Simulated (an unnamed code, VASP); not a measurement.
## Two plane-wave programs on BaTiO3

```
CELL_PARAMETERS angstrom
8.09376 0.00000 0.00000
0.01151 4.04686 0.00000
0.01151 0.01148 4.04685
ATOMIC_POSITIONS crystal
Ba 0.00000 0.00000 0.00000
Ba 0.50000 0.00000 0.00000
Ti 0.24225 0.48450 0.48450
Ti 0.74225 0.48450 0.48450
O 0.25430 0.50860 0.01750
O 0.75430 0.50860 0.01750
O 0.00875 0.50860 0.50860
O 0.50875 0.50860 0.50860
O 0.25430 0.01750 0.50860
O 0.75430 0.01750 0.50860
```

Alike in both runs: task single point; functional r2SCAN; k mesh 3 × 6 × 6; no spin polarisation; Hubbard terms Ti d U = 1.54 eV.

|  | VASP | unnamed code |
| --- | --- | --- |
| version | VASP 6.6.1 | unnamed code |
| potentials or method | VASP PAW PBE potentials, release 64 (Ba_sv, Ti_sv, O) | PAW plane waves |
| plane-wave cutoff (eV) | 520 | 500 |
| occupations | fermi-dirac, width 0.1 eV | fermi-dirac |
| valence electrons in the cell | 80 | 80 |

|  | VASP | unnamed code | unnamed code less VASP |
| --- | --- | --- | --- |
| pressure (GPa) | -0.5 | -3.0 | -2.49 |
| traceless stress, the component that is largest in VASP (GPa) | -0.02 | 0.08 | +0.097 |
| rms of the force components (eV/Å) | 0.103 | 0.072 | -0.0313 |

VASP's potentials were made for PBE, not for r2SCAN. The programs project onto different local orbitals, so the same U acts differently, and such runs can settle in different states. Atom by atom the forces differ by 0.146 eV/Å (rms over components). The unnamed code's warnings: structure snapped to symmetry.

Neither program's run includes spin-orbit coupling.
